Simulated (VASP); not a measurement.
# HW8C8 in VASP: further runs

HW8C8 is run at these levels: r2SCAN+D3(BJ); tasks: single point.

Everything below comes from runs of VASP 6.6.1. Logs are shortened: lines on timing, memory, paths and dates and some standing lists are left out, and cuts for length are marked.

**1. The cell of the first run**

The cell holds a slab with vacuum, 17 atoms: a = 5.803 Å, b = 5.803 Å, c = 15.251 Å, α = 90.00°, β = 90.00°, γ = 120.00°.

**2. Single point, r2SCAN+D3(BJ)**

Input file POSCAR:

```
HW8C8
1.0
    5.8034000000      0.0000000000      0.0000000000
   -2.9017000000      5.0258920000      0.0000000000
    0.0000000000      0.0000000000     15.2508500000
W C H
8 8 1
Direct
    0.0000000000      0.0000000000      0.0655701158
   -0.0012797998     -0.0359538168      0.2580643046
    0.0000040393      0.4999908474      0.0655701158
    0.0095690427      0.4883113286      0.2580577476
    0.5000000000      0.0000000000      0.0655701158
    0.4959911818     -0.0122565308      0.2579790635
    0.4999868081      0.4999908474      0.0655701158
    0.4827204795      0.4912361826      0.2509892891
    0.3397762604      0.1593746941      0.1470540986
    0.3226794012      0.1572656157      0.3253130153
    0.3345899223      0.6581518266      0.1534537419
    0.3344409137      0.6727760963      0.3338043453
    0.8350069078      0.1586584033      0.1476245586
    0.8395339631      0.1529280772      0.3254703836
    0.8397979514      0.6551274878      0.1538471626
    0.7928825122      0.6552070757      0.3385450647
    0.8117733037      0.6946428614      0.4071969759
```

Input file INCAR.step1:

```
ALGO = Normal
EDIFF = 1E-4
ENCUT = 520
GGA = PE
ISMEAR = -1
LASPH = True
LCHARG = False
LREAL = Auto
LWAVE = True
NBANDS = 86
NELM = 60
PREC = Accurate
SIGMA = 0.15
```

Input file INCAR.step2:

```
ALGO = Normal
EDIFF = 1E-6
ENCUT = 520
ISIF = 2
ISMEAR = -1
ISTART = 1
IVDW = 12
LASPH = True
LCHARG = False
LMIXTAU = True
LREAL = Auto
LWAVE = False
METAGGA = R2SCAN
NBANDS = 86
NELM = 60
PREC = Accurate
SIGMA = 0.15
VDW_A1 = 0.49484001
VDW_A2 = 5.73083694
VDW_S6 = 1.0
VDW_S8 = 0.78981345
```

Input file KPOINTS:

```
k-points
0
Gamma
  3 3 1
```

Potentials or basis: VASP PAW PBE potentials, release 64 (W_sv, C, H).

On the command line:

```sh
> cat potpaw_PBE.64/W_sv/POTCAR potpaw_PBE.64/C/POTCAR potpaw_PBE.64/H/POTCAR > POTCAR
> cp INCAR.step1 INCAR
> mpirun -np 1 vasp_std > vasp.out
> cp INCAR.step2 INCAR
> mpirun -np 1 vasp_std > vasp.out
```

OUTCAR:

```text
EDIFF = 1E-6
   ENCUT = 520
   ISIF = 2
   ISMEAR = -1
   ISTART = 1
   IVDW = 12
   LASPH = True
   LREAL = Auto
   METAGGA = R2SCAN
   NELM = 60
   PREC = Accurate
 IVDW          = 12

 ion  position               nearest neighbor table
   1  0.000  0.000  0.066-  13 2.05   9 2.11  15 2.20   7 2.90   3 2.90   5 2.90   5 2.90   3 2.90
                             7 2.90   2 2.94
   2  0.999  0.964  0.258-  10 1.93  16 2.00  14 2.03  15 2.22   9 2.41  13 2.47   4 2.79   6 2.82
                             8 2.88   1 2.94   8 2.94   6 2.99   4 3.01
   3  0.000  0.500  0.066-  15 2.08  13 2.12  11 2.15   7 2.90   1 2.90   5 2.90   5 2.90   1 2.90
                             7 2.90   4 2.94
   4  0.010  0.488  0.258-  14 1.97  12 2.00  11 2.28  16 2.29  15 2.32  13 2.36   8 2.74   2 2.79
                             6 2.86   3 2.94   6 2.94   2 3.01   8 3.07
   5  0.500  0.000  0.066-   9 2.03  13 2.10  11 2.18   7 2.90   3 2.90   1 2.90   1 2.90   3 2.90
                             7 2.90   6 2.94
   6  0.496  0.988  0.258-  12 1.96  10 2.01  14 2.01  11 2.30   9 2.36  13 2.39   2 2.82   8 2.85
                             4 2.86   5 2.94   4 2.94   8 2.96   2 2.99
   7  0.500  0.500  0.066-  11 2.11   9 2.12  15 2.18   8 2.83   3 2.90   1 2.90   5 2.90   5 2.90
                             1 2.90   3 2.90
   8  0.483  0.491  0.251-  10 2.03  16 2.05  12 2.09  11 2.17   9 2.30  15 2.33   4 2.74   7 2.83
                             6 2.85   2 2.88   2 2.94   6 2.96   4 3.07
   9  0.340  0.159  0.147-   5 2.03   1 2.11   7 2.12   8 2.30   6 2.36   2 2.41
  10  0.323  0.157  0.325-   2 1.93   6 2.01   8 2.03
  11  0.335  0.658  0.153-   7 2.11   3 2.15   8 2.17   5 2.18   4 2.28   6 2.30
  12  0.334  0.673  0.334-   6 1.96   4 2.00   8 2.09
  13  0.835  0.159  0.148-   1 2.05   5 2.10   3 2.12   4 2.36   6 2.39   2 2.47
  14  0.840  0.153  0.325-   4 1.97   6 2.01   2 2.03
  15  0.840  0.655  0.154-   3 2.08   7 2.18   1 2.20   2 2.22   4 2.32   8 2.33
  16  0.793  0.655  0.339-  17 1.07   2 2.00   8 2.05   4 2.29
  17  0.812  0.695  0.407-  16 1.07

  LATTYP: Found a hexagonal cell.
 ALAT       =     5.8034000000
 C/A-ratio  =     2.6279163938

  Lattice vectors:

 A1 = (   5.8034000000,   0.0000000000,   0.0000000000)
 A2 = (  -2.9017000000,   5.0258920000,   0.0000000000)
 A3 = (   0.0000000000,   0.0000000000,  15.2508500000)

Analysis of symmetry for initial positions (statically):
=====================================================================
 Subroutine PRICEL returns:
 Original cell was already a primitive cell.

 Routine SETGRP: Setting up the symmetry group for a
 hexagonal supercell.

 Subroutine GETGRP returns: Found  1 space group operations
 (whereof  1 operations were pure point group operations)
 out of a pool of 24 trial point group operations.

[... 134 lines left out ...]
   PSTRESS=    0.0 pullay stress
   NELECT =     145.0000    total number of electrons
   NUPDOWN=      -1.0000    fix difference up-down
   EMIN   =  10.00;   EMAX   =-10.00  energy-range for DOS
   EFERMI =   0.00;   METHOD = LEGACY
   ISMEAR =    -1;   SIGMA  =   0.15  broadening in eV -4-tet -1-fermi 0-gaus
   EFERMI_NEDOS =   21; number of points for ismear=-14 and -15
   IALGO  =     38    algorithm
   IMIX   =      4    mixing-type and parameters
     AMIX     =   0.40;   BMIX     =  1.00
     AMIX_MAG =   1.60;   BMIX_MAG =  1.00
  volume/ion in A,a.u.               =      26.17       176.58
  Fermi-wavevector in a.u.,A,eV,Ry     =   1.126681  2.129118 17.271369  1.269410
  Thomas-Fermi vector in A             =   2.263364
   LORBIT       =      0    0 simple, 1 ext, 2 COOP (PROOUT), +10 PAW based schemes
   METAGGA = R2SCAN    functional components
   LHFCALC =     F    Hartree Fock is set to
   AEXX    =    0.0000 exact exchange contribution
   IVDW    =    12    specifies the selected vdW correction
   LEPSILON=     F    determine dielectric tensor
   LRPA    =     F    only Hartree local field effects (RPA)
 non-spin polarized calculation
  energy-cutoff  :      520.00
  volume of cell :      444.83
 maximum number of plane-waves:     11985
 NGX is ok and might be reduce to    48

 number of electron     144.9999996 magnetization

 Free energy of the ion-electron system (eV)
  ---------------------------------------------------
  ext. energy  EPLUGINS =         0.00000000
  ---------------------------------------------------
  free energy    TOTEN  =      -478.86268674 eV

  energy without entropy =     -478.54146018  energy(sigma->0) =     -478.70207346

 E-fermi :   0.8412     XC(G=0):  -6.8440

 val. band max:        0.6905181977   @ k =   0.0000   0.3333   0.0000
 cond. band min:       1.0792683445   @ k =  -0.3333   0.3333   0.0000
 fundamental gap:      0.3887501468
 Fermi energy:         0.8412414696

 k-point     1 :       0.0000    0.0000    0.0000
  band No.  band energies     occupation
      1     -75.0860      2.00000
      2     -75.0283      2.00000
      3     -74.9774      2.00000
      4     -74.9702      2.00000
      5     -74.9584      2.00000
      6     -74.9130      2.00000
[... 424 lines left out ...]
     83       3.5073      0.00000
     84       3.5471      0.00000
 [bands above 84 left out]

------------------------ aborting loop because EDIFF is reached ----------------------------------------

 Edisp (eV)   -1.95156

 E8    (eV) :    -0.7337

  FORCE on cell =-STRESS in cart. coord.  units (eV):
  Direction    XX          YY          ZZ          XY          YZ          ZX
  --------------------------------------------------------------------------------------
  -------------------------------------------------------------------------------------
  Total       5.51037     5.12967    -5.19370     0.38343     2.01505     0.52176
  in kB      19.84729    18.47609   -18.70671     1.38104     7.25782     1.87928
  external pressure =        6.54 kB  Pullay stress =        0.00 kB

 VOLUME and BASIS-vectors are now :
 -----------------------------------------------------------------------------
  energy-cutoff  :      520.00
  volume of cell :      444.83
      direct lattice vectors                 reciprocal lattice vectors
     5.803400000  0.000000000  0.000000000     0.172312782  0.099484828  0.000000000
    -2.901700000  5.025892000  0.000000000     0.000000000  0.198969656  0.000000000
     0.000000000  0.000000000 15.250850000     0.000000000  0.000000000  0.065570116

 POSITION                                       TOTAL-FORCE (eV/Angst)
 -----------------------------------------------------------------------------------
      0.00000      0.00000      1.00000         0.502931     -0.784121      0.271068
      2.99860      4.84519      3.93570        -2.631418      2.812425     -1.643816
     -1.45080      2.51290      1.00000         0.274439     -0.342621      0.460088
     -1.36140      2.45420      3.93560        -2.282742     -0.413255     -0.655159
      2.90170      0.00000      1.00000         0.581544     -0.431081      0.032237
      0.01230      4.96429      3.93440         0.669999      0.949076     -1.304683
[... 9 lines left out ...]
      2.70020      3.29300      5.16310         1.772683     -0.548095     -1.027024
      2.69540      3.49120      6.21010        -0.035546     -0.294514      0.826391
 -----------------------------------------------------------------------------------
    total drift:                                0.002929      0.018577     -0.014039

  FREE ENERGIE OF THE ION-ELECTRON SYSTEM (eV)
  ---------------------------------------------------
  free  energy   TOTEN  =      -480.8142506476 eV

  energy  without entropy=     -480.4930240855  energy(sigma->0) =     -480.65363737
```

OUTCAR.step1:

```text
EDIFF = 1E-4
   ENCUT = 520
   GGA = PE
   ISMEAR = -1
   LASPH = True
   LREAL = Auto
   NELM = 60
[... 691 lines left out ...]
      2.90170      0.00000      1.00000         0.583985     -0.461750     -0.241824
      0.01230      4.96429      3.93440         0.692834      1.007978     -1.491400
[... 9 lines left out ...]
      2.70020      3.29300      5.16310         1.679555     -0.622746     -0.832703
      2.69540      3.49120      6.21010        -0.029607     -0.257342      1.017800
 -----------------------------------------------------------------------------------
    total drift:                                0.002692      0.017524     -0.017624

  FREE ENERGIE OF THE ION-ELECTRON SYSTEM (eV)
  ---------------------------------------------------
  free  energy   TOTEN  =      -166.3139853026 eV

  energy  without entropy=     -165.9536300139  energy(sigma->0) =     -166.13380766
```

OSZICAR.step1:

```text
N       E                     dE             d eps       ncg     rms          rms(c)
DAV:   1     0.173216920040E+04    0.17322E+04   -0.84697E+04  1020   0.161E+03
DAV:   2    -0.745664294922E+02   -0.18067E+04   -0.17662E+04   978   0.490E+02
DAV:   3    -0.189323648620E+03   -0.11476E+03   -0.11085E+03  1096   0.119E+02
DAV:   4    -0.193812303629E+03   -0.44887E+01   -0.44374E+01  1056   0.228E+01
[... 15 lines left out ...]
DAV:  20    -0.166313175515E+03   -0.75522E-03   -0.13117E-04   624   0.552E-02    0.155E-02
DAV:  21    -0.166313577739E+03   -0.40222E-03   -0.39654E-05   552   0.290E-02    0.104E-02
DAV:  22    -0.166313831300E+03   -0.25356E-03   -0.16764E-05   556   0.206E-02    0.646E-03
DAV:  23    -0.166313938979E+03   -0.10768E-03   -0.92698E-06   514   0.162E-02    0.378E-03
DAV:  24    -0.166313985303E+03   -0.46324E-04   -0.51054E-06   480   0.102E-02
   1 F= -.16631399E+03 E0= -.16613381E+03  d E =-.360355E+00
```

Run time: 49 min. Hardware: 1 thread of Oxide Virtual Turin-like, shared host; peak memory 0.7 GiB.

What came out:

```
Free energy                : -480.8143 eV
Largest force              : 4.188 eV/Å
Band gap on the k mesh     : zero (an odd number of electrons rules out a gap without spin polarisation)
Dispersion energy per atom : -0.115 eV
```

Forces on the atoms (eV/Å):
```
W    0.503 -0.784  0.271
W   -2.631  2.812 -1.644
W    0.274 -0.343  0.460
W   -2.283 -0.413 -0.655
W    0.582 -0.431  0.032
W    0.670  0.949 -1.305
W    0.430 -0.151  0.098
W    1.901 -0.813  1.044
C   -0.616  0.054  0.805
C    0.369  0.385  0.469
C   -0.478  0.269 -0.239
C    0.280 -0.861 -0.443
C   -0.125  0.164  0.997
C    0.073 -0.128  0.117
C   -0.685  0.133  0.194
C    1.773 -0.548 -1.027
H   -0.036 -0.295  0.826
```

Caveat: the k points lie up to 0.42 Å⁻¹ apart, too coarse for converged energies and pressures of a metal; there is no dipole correction, which matters where the two faces differ; the PAW data sets were made with another functional, which shifts forces and pressure a little; spin-orbit coupling is left out, which moves the levels of the heavy elements; an odd number of electrons without spin polarisation forces a metal; a magnetic or distorted state may lie lower.

(Part 1 of 2 ends here.)

The gap in the log of VASP goes by the Fermi energy; the results here count the filled bands.